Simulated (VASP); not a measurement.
# CaPd (P1) in VASP: single point with LDA

Aim: the single point of CaPd with LDA.

Everything below comes from runs of VASP 6.6.1. Logs are shortened: lines on timing, memory, paths and dates and some standing lists are left out, and cuts for length are marked.

## Step 1: The cell of the first run

The typed cell holds 2 atoms: a = 3.528 Å, b = 3.534 Å, c = 3.466 Å, α = 89.97°, β = 91.99°, γ = 92.39°.

## Step 2: Single point, LDA

INCAR

```
PREC = Accurate
ENCUT = 520
EDIFF = 1E-7
ISMEAR = 0
SIGMA = 0.1
LREAL = False
LASPH = True
NELM = 60
ALGO = Normal
ISIF = 2
LWAVE = False
LCHARG = False
GGA = CA
NBANDS = 17
```

KPOINTS

```
Automatic mesh
0
Gamma
  6 6 6
```

POSCAR

```
CaPd
1.0
    3.5266000000     -0.0736600000     -0.0607900000
   -0.0736600000      3.5329100000      0.0003500000
   -0.0607900000      0.0003500000      3.4657800000
Ca Pd
1 1
Direct
    0.0068797026      0.9841053442      0.0333603725
    0.5180900000      0.5085300000      0.4908600000
```

Potentials or basis: VASP PAW LDA potentials, release 64 (Ca_sv, Pd).

Command:

```console
cat potpaw_LDA.64/Ca_sv/POTCAR potpaw_LDA.64/Pd/POTCAR > POTCAR
mpirun -np 1 vasp_std > vasp.out
```

OUTCAR:

```text
PREC = Accurate
   ENCUT = 520
   EDIFF = 1E-7
   ISMEAR = 0
   LREAL = False
   LASPH = True
   NELM = 60
   ISIF = 2
   GGA = CA

 ion  position               nearest neighbor table
   1  0.007  0.984  0.033-   2 2.87   2 2.94   2 2.95   2 2.98   2 3.06   2 3.16   2 3.18   2 3.19

   2  0.518  0.509  0.491-   1 2.87   1 2.94   1 2.95   1 2.98   1 3.06   1 3.16   1 3.18   1 3.19

  LATTYP: Found a triclinic cell.
 ALAT       =     3.5278929660
 B/A-ratio  =     1.0016397496
 C/A-ratio  =     0.9825448618
 COS(alpha) =     0.0005655504
 COS(beta)  =     0.0347616446
 COS(gamma) =     0.0417139859

  Lattice vectors:

 A1 = (   3.5266000000,  -0.0736600000,  -0.0607900000)
 A2 = (   0.0736600000,  -3.5329100000,  -0.0003500000)
 A3 = (   0.0607900000,  -0.0003500000,  -3.4657800000)

Analysis of symmetry for initial positions (statically):
=====================================================================
 Subroutine PRICEL returns:
 Original cell was already a primitive cell.

 Routine SETGRP: Setting up the symmetry group for a
 triclinic supercell.

 Subroutine GETGRP returns: Found  1 space group operations
 (whereof  1 operations were pure point group operations)
 out of a pool of  2 trial point group operations.

The static configuration has the point symmetry C_1 .

Analysis of symmetry for dynamics (positions and initial velocities):
=====================================================================
 Subroutine PRICEL returns:
 Original cell was already a primitive cell.

 Routine SETGRP: Setting up the symmetry group for a
 triclinic supercell.

 Subroutine GETGRP returns: Found  1 space group operations
 (whereof  1 operations were pure point group operations)
 out of a pool of  2 trial point group operations.

The dynamic configuration has the point symmetry C_1 .

 Subroutine INISYM returns: Found  1 space group operations
 (whereof  1 operations are pure point group operations),
 and found     1 'primitive' translations

----------------------------------------------------------------------------------------

                                     Primitive cell

  volume of cell :      43.1489

  direct lattice vectors                    reciprocal lattice vectors
     3.526600000 -0.073660000 -0.060790000     0.283768589  0.005915988  0.004976722
    -0.073660000  3.532910000  0.000350000     0.005915988  0.283176120  0.000075170
    -0.060790000  0.000350000  3.465780000     0.004976722  0.000075170  0.288622621

  length of vectors
     3.527892966  3.533677827  3.466313107     0.283873878  0.283237920  0.288665535

  position of ions in fractional coordinates (direct lattice)
     0.006879703  0.984105344  0.033360372
     0.518090000  0.508530000  0.490860000

  ion indices of the primitive-cell ions
   primitive index   ion index
                 1           1
                 2           2

----------------------------------------------------------------------------------------

 KPOINTS: Automatic mesh

Automatic generation of k-mesh.
 Grid dimensions read from file:
 generate k-points for:    6    6    6

 Generating k-lattice:

  Cartesian coordinates                     Fractional coordinates (reciprocal lattice)
     0.047294765  0.000985998  0.000829454     0.166666667 -0.000000000  0.000000000
     0.000985998  0.047196020  0.000012528    -0.000000000  0.166666667  0.000000000
     0.000829454  0.000012528  0.048103770     0.000000000  0.000000000  0.166666667

  Length of vectors
     0.047312313  0.047206320  0.048110922

  Shift w.r.t. Gamma in fractional coordinates (k-lattice)
     0.000000000  0.000000000  0.000000000

 Subroutine IBZKPT returns following result:
 ===========================================

 Found    112 irreducible k-points:

 Following reciprocal coordinates:
            Coordinates               Weight
  0.000000  0.000000  0.000000      1.000000
  0.166667  0.000000  0.000000      2.000000
  0.333333  0.000000  0.000000      2.000000
  0.500000 -0.000000  0.000000      1.000000
  0.000000  0.166667  0.000000      2.000000
  0.166667  0.166667  0.000000      2.000000
[... 16 lines left out ...]
  0.333333 -0.000000  0.166667      2.000000
  0.500000 -0.000000  0.166667      2.000000
 [... further k-points ...]
   k-points           NKPTS =    112   k-points in BZ     NKDIM =    112   number of bands    NBANDS=     17
   number of dos      NEDOS =    301   number of ions     NIONS =      2
   total plane-waves  NPLWV =  21952
   dimension x,y,z NGX =    28 NGY =   28 NGZ =   28
   dimension x,y,z NGXF=    56 NGYF=   56 NGZF=   56
   ions per type =               1   1
   NGX,Y,Z   is equivalent  to a cutoff of  13.19, 13.17, 13.43 a.u.
   NGXF,Y,Z  is equivalent  to a cutoff of  26.39, 26.35, 26.86 a.u.
 SYSTEM =  unknown system
   PREC   = accura    normal or accurate (medium, high low for compatibility)
   ISTART =      0    job   : 0-new  1-cont  2-samecut
   ICHARG =      2    charge: 1-file 2-atom 10-const
   ISPIN  =      1    spin polarized calculation?
   LNONCOLLINEAR =      F non collinear calculations
   LSORBIT =      F    spin-orbit coupling
   LASPH  =      T    aspherical Exc in radial PAW
   ENCUT  =  520.0 eV  38.22 Ry    6.18 a.u.   6.56  6.57  6.45*2*pi/ulx,y,z
   NELM   =     60;   NELMIN=  2; NELMDL= -5     # of ELM steps
   EDIFF  = 0.1E-06   stopping-criterion for ELM
   LREAL  =      F    real-space projection
   EDIFFG = 0.1E-05   stopping-criterion for IOM
   NSW    =      0    number of steps for IOM
   IBRION =     -1    ionic relax: 0-MD 1-quasi-New 2-CG
   NFREE  =      0    steps in history (QN), initial steepest desc. (CG)
   ISIF   =      2    stress and relaxation
   ISYM   =      2    0-nonsym 1-usesym 2-fastsym
   POTIM  = 0.5000    time-step for ionic-motion
   TEBEG  =    0.0;   TEEND  =   0.0 temperature during run
   PSTRESS=    0.0 pullay stress
   NELECT =      20.0000    total number of electrons
   NUPDOWN=      -1.0000    fix difference up-down
   EMIN   =  10.00;   EMAX   =-10.00  energy-range for DOS
   EFERMI =   0.00;   METHOD = LEGACY
   ISMEAR =     0;   SIGMA  =   0.10  broadening in eV -4-tet -1-fermi 0-gaus
   EFERMI_NEDOS =   21; number of points for ismear=-14 and -15
   IALGO  =     38    algorithm
   IMIX   =      4    mixing-type and parameters
     AMIX     =   0.40;   BMIX     =  1.00
     AMIX_MAG =   1.60;   BMIX_MAG =  1.00
  volume/ion in A,a.u.               =      21.57       145.59
  Fermi-wavevector in a.u.,A,eV,Ry     =   1.266957  2.394201 21.839788  1.605179
  Thomas-Fermi vector in A             =   2.400130
   LORBIT       =      0    0 simple, 1 ext, 2 COOP (PROOUT), +10 PAW based schemes
   GGA     = CA    functional components
   LHFCALC =     F    Hartree Fock is set to
   AEXX    =    0.0000 exact exchange contribution
   IVDW    =     0    specifies the selected vdW correction
   LEPSILON=     F    determine dielectric tensor
   LRPA    =     F    only Hartree local field effects (RPA)
 non-spin polarized calculation
 Gauss-broadening in eV      SIGMA  =   0.10
  energy-cutoff  :      520.00
  volume of cell :       43.15
 maximum number of plane-waves:      1180
 NGX is ok and might be reduce to    28
   NGX = 13   NGY = 13   NGZ = 13

 number of electron      20.0000001 magnetization

 Free energy of the ion-electron system (eV)
  ---------------------------------------------------
  ext. energy  EPLUGINS =         0.00000000
  ---------------------------------------------------
  free energy    TOTEN  =        -9.90331361 eV

  energy without entropy =       -9.89626490  energy(sigma->0) =       -9.89978925

 E-fermi :   4.9471     XC(G=0): -10.8352

 val. band max:        4.9441554826   @ k =  -0.1667   0.3333   0.5000
 cond. band min:       4.9488932733   @ k =   0.0000   0.3333   0.5000
 fundamental gap:      0.0047377907
 Fermi energy:         4.9470612542

 k-point     1 :       0.0000    0.0000    0.0000
  band No.  band energies     occupation
      1     -34.8379      2.00000
      2     -16.0785      2.00000
      3     -16.0714      2.00000
      4     -16.0610      2.00000
      5      -0.0666      2.00000
      6       1.8047      2.00000
[... 9 lines left out ...]
     16      12.4429      0.00000
     17      12.5198      0.00000

 k-point     2 :       0.1667    0.0000    0.0000
  band No.  band energies     occupation
      1     -34.8325      2.00000
      2     -16.1360      2.00000
      3     -16.0679      2.00000
      4     -16.0643      2.00000
      5       0.3489      2.00000
      6       1.9044      2.00000
[... 9 lines left out ...]
     16      11.4691      0.00000
     17      13.8661      0.00000

 k-point     3 :       0.3333    0.0000    0.0000
  band No.  band energies     occupation
      1     -34.8217      2.00000
      2     -16.2630      2.00000
      3     -16.0601      2.00000
      4     -16.0568      2.00000
      5       1.3733      2.00000
      6       2.1026      2.00000
[... 9 lines left out ...]
     16      11.1579      0.00000
     17      16.1080      0.00000

 k-point     4 :       0.5000   -0.0000    0.0000
  band No.  band energies     occupation
      1     -34.8163      2.00000
      2     -16.3254      2.00000
      3     -16.0562      2.00000
      4     -16.0528      2.00000
      5       1.9278      2.00000
      6       2.2167      2.00000
[... 9 lines left out ...]
     16      11.5318      0.00000
     17      17.4609      0.00000

 k-point     5 :       0.0000    0.1667    0.0000
  band No.  band energies     occupation
      1     -34.8326      2.00000
      2     -16.1360      2.00000
      3     -16.0701      2.00000
      4     -16.0613      2.00000
      5       0.3469      2.00000
      6       1.9024      2.00000
[... 9 lines left out ...]
     16      11.4683      0.00000
     17      13.8694      0.00000

 k-point     6 :       0.1667    0.1667    0.0000
  band No.  band energies     occupation
      1     -34.8272      2.00000
      2     -16.1431      2.00000
      3     -16.1184      2.00000
      4     -16.0616      2.00000
      5       0.7575      2.00000
      6       2.0398      2.00000
[... 9 lines left out ...]
     16      12.1255      0.00000
     17      12.8960      0.00000

 k-point     7 :       0.3333    0.1667    0.0000
  band No.  band energies     occupation
      1     -34.8168      2.00000
      2     -16.2552      2.00000
      3     -16.1179      2.00000
      4     -16.0527      2.00000
      5       1.6046      2.00000
      6       2.2403      2.00000
[... 9 lines left out ...]
     16      11.4651      0.00000
     17      14.1848      0.00000

 k-point     8 :       0.5000    0.1667    0.0000
  band No.  band energies     occupation
      1     -34.8117      2.00000
      2     -16.3138      2.00000
      3     -16.1114      2.00000
      4     -16.0477      2.00000
      5       1.9697      2.00000
      6       2.4060      2.00000
[... 9 lines left out ...]
     16      11.5268      0.00000
     17      15.5980      0.00000
[... 203 lines left out ...]
      1     -34.8026      2.00000
      2     -16.2876      2.00000
      3     -16.2238      2.00000
      4     -16.0358      2.00000
      5       1.8713      2.00000
      6       1.9566      2.00000
[... 9 lines left out ...]
     16      11.4249      0.00000
     17      14.0920      0.00000

 k-point    20 :       0.5000    0.5000    0.0000
  band No.  band energies     occupation
      1     -34.7979      2.00000
      2     -16.2807      2.00000
      3     -16.2739      2.00000
      4     -16.0298      2.00000
      5       1.7883      2.00000
      6       1.8135      2.00000
[... 9 lines left out ...]
     16      11.3591      0.00000
     17      13.6286      0.00000

 k-point    21 :       0.0000   -0.0000    0.1667
  band No.  band energies     occupation
      1     -34.8314      2.00000
      2     -16.1453      2.00000
      3     -16.0734      2.00000
      4     -16.0570      2.00000
      5       0.3628      2.00000
      6       1.9056      2.00000
[... 9 lines left out ...]
     16      11.8405      0.00000
     17      13.7684      0.00000

 k-point    22 :       0.1667   -0.0000    0.1667
  band No.  band energies     occupation
      1     -34.8260      2.00000
      2     -16.1452      2.00000
      3     -16.1248      2.00000
      4     -16.0608      2.00000
      5       0.7691      2.00000
      6       2.0480      2.00000
[... 9 lines left out ...]
     16      12.2540      0.00000
     17      13.0287      0.00000

 k-point    23 :       0.3333   -0.0000    0.1667
  band No.  band energies     occupation
      1     -34.8156      2.00000
      2     -16.2533      2.00000
      3     -16.1274      2.00000
      4     -16.0525      2.00000
      5       1.6246      2.00000
      6       2.2383      2.00000
[... 9 lines left out ...]
     16      11.4724      0.00000
     17      14.3575      0.00000

 k-point    24 :       0.5000   -0.0000    0.1667
  band No.  band energies     occupation
      1     -34.8105      2.00000
      2     -16.3123      2.00000
      3     -16.1206      2.00000
      4     -16.0477      2.00000
      5       2.0074      2.00000
      6       2.4101      2.00000
[... 9 lines left out ...]
     16      11.5319      0.00000
     17      15.7684      0.00000

 [... further k-points ...]
[... 5 lines left out ...]
  --------------------------------------------------------------------------------------
  -------------------------------------------------------------------------------------
  Total       -0.8809270     -0.9233572     -1.2423142      0.2965236     -0.0415677      0.1736798
  in kB      -32.7100554    -34.2855464    -46.1288674     11.0103351     -1.5434682      6.4489741
  external PRESSURE =     -37.7081564 kB  Pullay stress =       0.0000000 kB

 VOLUME and BASIS-vectors are now :
 -----------------------------------------------------------------------------
  energy-cutoff  :      520.00
  volume of cell :       43.15
      direct lattice vectors                 reciprocal lattice vectors
     3.526600000 -0.073660000 -0.060790000     0.283768589  0.005915988  0.004976722
    -0.073660000  3.532910000  0.000350000     0.005915988  0.283176120  0.000075170
    -0.060790000  0.000350000  3.465780000     0.004976722  0.000075170  0.288622621

 POSITION                                       TOTAL-FORCE (eV/Angst)
 -----------------------------------------------------------------------------------
     -0.05026      3.47626      0.11555         0.085526      0.207799     -0.301231
      1.75980      1.75860      1.66990        -0.085526     -0.207799      0.301231
 -----------------------------------------------------------------------------------
    total drift:                                0.000029      0.000003      0.000239

  FREE ENERGIE OF THE ION-ELECTRON SYSTEM (eV)
  ---------------------------------------------------
  free  energy   TOTEN  =        -9.9033136050 eV

  energy  without entropy=       -9.8962649025  energy(sigma->0) =       -9.89978925
```

Wall time 51 s (1 thread of Intel Xeon Platinum 8259CL at 2.50GHz (Skylake/Cascade Lake), shared host); peak memory 0.2 GiB.

Results:

- Free energy: -9.9033 eV
- Pressure: -3.8 GPa
- Largest force: 0.376 eV/Å
- Band gap on the k mesh: zero (bands 10 and 11 overlap by 0.80 eV)

Forces in eV/Å, atoms in the order of the input:
```
Ca   0.086  0.208 -0.301
Pd  -0.086 -0.208  0.301
```

Levels at points of the mesh, in eV from the Fermi level:
```csv
k point,band 6,band 7,band 8,band 9,band 10,band 11,band 12,band 13,band 14,band 15
"(0.00, 0.00, 0.00)",-3.14,-3.13,-1.88,-1.83,-1.69,3.03,3.21,5.81,5.91,5.94
"(0.50, 0.00, 0.00)",-2.73,-2.06,-2.02,-1.65,-1.43,-0.21,2.43,3.63,3.84,5.61
"(0.00, 0.50, 0.00)",-2.73,-2.05,-2.01,-1.65,-1.45,-0.23,2.44,3.63,3.85,5.60
"(0.50, 0.50, 0.00)",-3.13,-2.29,-2.21,-1.25,0.26,1.38,1.86,3.40,5.29,5.45
"(0.00, 0.00, 0.50)",-2.70,-2.07,-2.04,-1.69,-1.36,-0.05,2.51,3.50,3.66,5.54
"(0.50, 0.00, 0.50)",-3.11,-2.37,-2.32,-1.21,0.41,1.52,1.93,3.62,5.27,5.44
"(0.00, 0.50, 0.50)",-3.11,-2.35,-2.33,-1.22,0.41,1.70,1.71,3.62,5.34,5.42
"(0.50, 0.50, 0.50)",-2.57,-2.54,-1.21,-1.18,0.48,0.65,0.78,4.67,6.51,6.58
```

Caveat: the cell stands under tension.
